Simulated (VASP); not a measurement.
# SiGe2 (P-3m1) in VASP: further runs, part 2 of 2

VASP 6.6.1. Earlier steps stand in the parts before.

## (4) Single point, PBE

This run uses another cell than the first one, of 22.58 Å³/atom.

Input file INCAR:

```
PREC = Accurate
ENCUT = 520
EDIFF = 1E-6
ISMEAR = -1
SIGMA = 0.02
LREAL = F
LASPH = T
NELM = 100
ALGO = Normal
ISIF = 2
LWAVE = F
LCHARG = F
GGA = PE
NBANDS = 41
```

Input file KPOINTS:

```
regular mesh
0
Gamma
  12 12 4
```

Input file POSCAR:

```
SiGe2
1.0
    3.9976429786      0.0000000000      0.0000000000
   -1.9988214893      3.4620603747      0.0000000000
    0.0000000000      0.0000000000      9.7869898913
Si Ge
2 4
Direct
    0.0000000000      0.0000000000      0.8792597315
    0.0000000000      0.0000000000      0.1207402685
    0.6666666667      0.3333333333      0.5436619329
    0.3333333333      0.6666666667      0.2018584887
    0.6666666667      0.3333333333      0.7981415113
    0.3333333333      0.6666666667      0.4563380671
```

Potentials or basis: VASP PAW PBE potentials, release 64 (Si, Ge_d).

Launch:

```console
cat potpaw_PBE.64/Si/POTCAR potpaw_PBE.64/Ge_d/POTCAR > POTCAR
mpirun -np 1 vasp_std > vasp.out
```

OUTCAR:

```text
PREC = Accurate
   ENCUT = 520
   EDIFF = 1E-6
   ISMEAR = -1
   LREAL = F
   LASPH = T
   NELM = 100
   ISIF = 2
   GGA = PE

 ion  position               nearest neighbor table
   1  0.000  0.000  0.879-   2 2.36   5 2.44   5 2.44   5 2.44
   2  0.000  0.000  0.121-   1 2.36   4 2.44   4 2.44   4 2.44
   3  0.667  0.333  0.544-   6 2.46   6 2.46   6 2.46   5 2.49
   4  0.333  0.667  0.202-   2 2.44   2 2.44   2 2.44   6 2.49
   5  0.667  0.333  0.798-   1 2.44   1 2.44   1 2.44   3 2.49
   6  0.333  0.667  0.456-   3 2.46   3 2.46   3 2.46   4 2.49

  LATTYP: Found a hexagonal cell.
 ALAT       =     3.9976429786
 C/A-ratio  =     2.4481900819

  Lattice vectors:

 A1 = (   3.9976429786,   0.0000000000,   0.0000000000)
 A2 = (  -1.9988214893,   3.4620603747,   0.0000000000)
 A3 = (   0.0000000000,   0.0000000000,   9.7869898913)

Analysis of symmetry for initial positions (statically):
=====================================================================
 Subroutine PRICEL returns:
 Original cell was already a primitive cell.

 Routine SETGRP: Setting up the symmetry group for a
 hexagonal supercell.

 Subroutine GETGRP returns: Found 12 space group operations
 (whereof 12 operations were pure point group operations)
 out of a pool of 24 trial point group operations.

The static configuration has the point symmetry D_3d.

Analysis of symmetry for dynamics (positions and initial velocities):
=====================================================================
 Subroutine PRICEL returns:
 Original cell was already a primitive cell.

 Routine SETGRP: Setting up the symmetry group for a
 hexagonal supercell.

[... 128 lines left out ...]
   EFERMI_NEDOS =   21; number of points for ismear=-14 and -15
   IALGO  =     38    algorithm
   IMIX   =      4    mixing-type and parameters
     AMIX     =   0.40;   BMIX     =  1.00
     AMIX_MAG =   1.60;   BMIX_MAG =  1.00
  volume/ion in A,a.u.               =      22.58       152.35
  Fermi-wavevector in a.u.,A,eV,Ry     =   1.275084  2.409560 22.120895  1.625840
  Thomas-Fermi vector in A             =   2.407816
   LORBIT       =      0    0 simple, 1 ext, 2 COOP (PROOUT), +10 PAW based schemes
   GGA     = PE    functional components
   LHFCALC =     F    Hartree Fock is set to
   AEXX    =    0.0000 exact exchange contribution
   IVDW    =     0    specifies the selected vdW correction
   LEPSILON=     F    determine dielectric tensor
   LRPA    =     F    only Hartree local field effects (RPA)
 non-spin polarized calculation
  energy-cutoff  :      520.00
  volume of cell :      135.45
 maximum number of plane-waves:      3679
 NGX is ok and might be reduce to    30
   NGX = 15   NGY = 15   NGZ = 37

 number of electron      64.0000049 magnetization

 Free energy of the ion-electron system (eV)
  ---------------------------------------------------
  ext. energy  EPLUGINS =         0.00000000
  ---------------------------------------------------
  free energy    TOTEN  =       -28.82400099 eV

  energy without entropy =      -28.82400092  energy(sigma->0) =      -28.82400096

 E-fermi :   5.1375     XC(G=0):  -9.6077

 val. band max:        4.9218502913   @ k =   0.0000   0.0000   0.0000
 cond. band min:       5.3642615433   @ k =   0.5000  -0.0000   0.5000
 fundamental gap:      0.4424112520
 Fermi energy:         5.1374537559

 k-point     1 :       0.0000    0.0000    0.0000
  band No.  band energies     occupation
      1     -19.7050      2.00000
      2     -19.7050      2.00000
      3     -19.6805      2.00000
      4     -19.6779      2.00000
      5     -19.6417      2.00000
      6     -19.6417      2.00000
[... 1045 lines left out ...]
     40       9.2582      0.00000
     41       9.2692      0.00000

 [... further k-points ...]

------------------------ aborting loop because EDIFF is reached ----------------------------------------

  FORCE on cell =-STRESS in cart. coord.  units (eV):
  Direction    XX          YY          ZZ          XY          YZ          ZX
  --------------------------------------------------------------------------------------
  -------------------------------------------------------------------------------------
  Total       -0.0678790     -0.0678790     -0.0465700      0.0000000      0.0000000      0.0000000
  in kB       -0.8028938     -0.8028938     -0.5508443      0.0000000      0.0000000      0.0000000
  external PRESSURE =      -0.7188773 kB  Pullay stress =       0.0000000 kB

 VOLUME and BASIS-vectors are now :
 -----------------------------------------------------------------------------
  energy-cutoff  :      520.00
  volume of cell :      135.45
      direct lattice vectors                 reciprocal lattice vectors
     3.997642979  0.000000000  0.000000000     0.250147401  0.144422669  0.000000000
    -1.998821489  3.462060375  0.000000000     0.000000000  0.288845338  0.000000000
     0.000000000  0.000000000  9.786989891     0.000000000  0.000000000  0.102176462

 POSITION                                       TOTAL-FORCE (eV/Angst)
 -----------------------------------------------------------------------------------
      0.00000      0.00000      8.60531        -0.000000     -0.000000     -0.000336
      0.00000      0.00000      1.18168        -0.000000      0.000000      0.000336
      1.99882      1.15402      5.32081        -0.000000     -0.000000     -0.000559
     -0.00000      2.30804      1.97559        -0.000000      0.000000     -0.003266
      1.99882      1.15402      7.81140         0.000000     -0.000000      0.003266
     -0.00000      2.30804      4.46618         0.000000      0.000000      0.000559
 -----------------------------------------------------------------------------------
    total drift:                               -0.000000      0.000000     -0.000000

  FREE ENERGIE OF THE ION-ELECTRON SYSTEM (eV)
  ---------------------------------------------------
  free  energy   TOTEN  =       -28.8240009943 eV

  energy  without entropy=      -28.8240009224  energy(sigma->0) =      -28.82400096
```

OSZICAR:

```text
N       E                     dE             d eps       ncg     rms          rms(c)
DAV:   1     0.621712017872E+03    0.62171E+03   -0.30434E+04  6627   0.367E+03
DAV:   2     0.838437693069E+02   -0.53787E+03   -0.51253E+03  5658   0.885E+02
DAV:   3    -0.222026464138E+02   -0.10605E+03   -0.10313E+03  6524   0.211E+02
DAV:   4    -0.289511159454E+02   -0.67485E+01   -0.67024E+01  6715   0.611E+01
DAV:   5    -0.291323181794E+02   -0.18120E+00   -0.18099E+00  6600   0.110E+01    0.626E+00
DAV:   6    -0.289188091362E+02    0.21351E+00   -0.15756E-01  7775   0.334E+00    0.371E+00
DAV:   7    -0.288184134234E+02    0.10040E+00   -0.22501E-01  6215   0.371E+00    0.319E-01
DAV:   8    -0.288217579723E+02   -0.33445E-02   -0.23729E-02  7111   0.331E+00    0.218E-01
DAV:   9    -0.288234074813E+02   -0.16495E-02   -0.45793E-03  8081   0.953E-01    0.946E-02
DAV:  10    -0.288238245268E+02   -0.41705E-03   -0.58228E-04  6673   0.235E-01    0.489E-02
DAV:  11    -0.288239926083E+02   -0.16808E-03   -0.20596E-04  6239   0.126E-01    0.860E-03
DAV:  12    -0.288239988593E+02   -0.62510E-05   -0.11800E-05  6818   0.768E-02    0.432E-03
DAV:  13    -0.288240009625E+02   -0.21033E-05   -0.38755E-06  5313   0.151E-02    0.185E-03
DAV:  14    -0.288240009943E+02   -0.31718E-07   -0.18587E-07  3898   0.695E-03
   1 F= -.28824001E+02 E0= -.28824001E+02  d E =-.718840E-07
```

It took 5 min on 1 thread of Oxide Virtual Turin-like, shared host; peak memory 0.39 GiB.

Results:

```
Free energy            : -28.8240 eV
Pressure               : -0.1 GPa
Largest force          : 0.003 eV/Å
Band gap on the k mesh : 0.44 eV (least direct gap 0.56 eV)
```

Forces in eV/Å, atoms in the order of the input:
```
Si   0.000  0.000  0.000
Si   0.000  0.000  0.000
Ge   0.000  0.000 -0.001
Ge   0.000  0.000 -0.003
Ge   0.000  0.000  0.003
Ge   0.000  0.000  0.001
```

Levels at points of the mesh, in eV from the valence-band top:
| k point | band 29 | band 30 | band 31 | band 32 | band 33 | band 34 | band 35 | band 36 |
| --- | --- | --- | --- | --- | --- | --- | --- | --- |
| (0.00, 0.00, 0.00) | -1.01 | -0.08 | 0.00 | 0.00 | 0.56 | 0.74 | 0.86 | 2.45 |
| (0.50, 0.00, 0.00) | -2.87 | -2.86 | -1.92 | -1.80 | 0.74 | 0.74 | 1.74 | 1.78 |
| (0.00, 0.00, 0.50) | -0.63 | -0.63 | -0.36 | -0.36 | 0.46 | 1.24 | 1.31 | 2.94 |
| (0.50, 0.00, 0.50) | -2.75 | -2.52 | -1.32 | -1.32 | 0.44 | 0.93 | 1.21 | 2.68 |

Caveat: semilocal functionals underestimate gaps, and a narrow one can read as zero.

## (5) Overview

| level | cell | k mesh | gap on the mesh (eV) | pressure (GPa) | largest force (eV/Å) |
| --- | --- | --- | --- | --- | --- |
| r2SCAN | a = 3.956, b = 3.956, c = 9.657 Å, angles 90.0, 90.0, 120.0°, 6 atoms, atomic positions A | 6 × 6 × 2 | 0.84 | 0.0 | 0.02 |
| PBE | a = 3.956, b = 3.956, c = 9.657 Å, angles 90.0, 90.0, 120.0°, 6 atoms, atomic positions A | 12 × 12 × 4 | 0.55 | 2.5 | 0.06 |
| PBE | a = 3.998, b = 3.998, c = 9.787 Å, angles 90.0, 90.0, 120.0°, 6 atoms, atomic positions B | 12 × 12 × 4 | 0.44 | -0.1 | - |

Alike in all rows: task single point; potentials or basis VASP PAW PBE potentials, release 64 (Si, Ge_d); no spin polarisation; cutoff (eV) 520; smearing fermi-dirac 0.02 eV.

Caveats: semilocal functionals underestimate gaps, and a narrow one can read as zero (at least some runs); the PAW data sets were made with another functional, which shifts forces and pressure a little (at least some runs).

Total energies depend on the potentials used, so only differences within one code and one set of settings carry meaning.
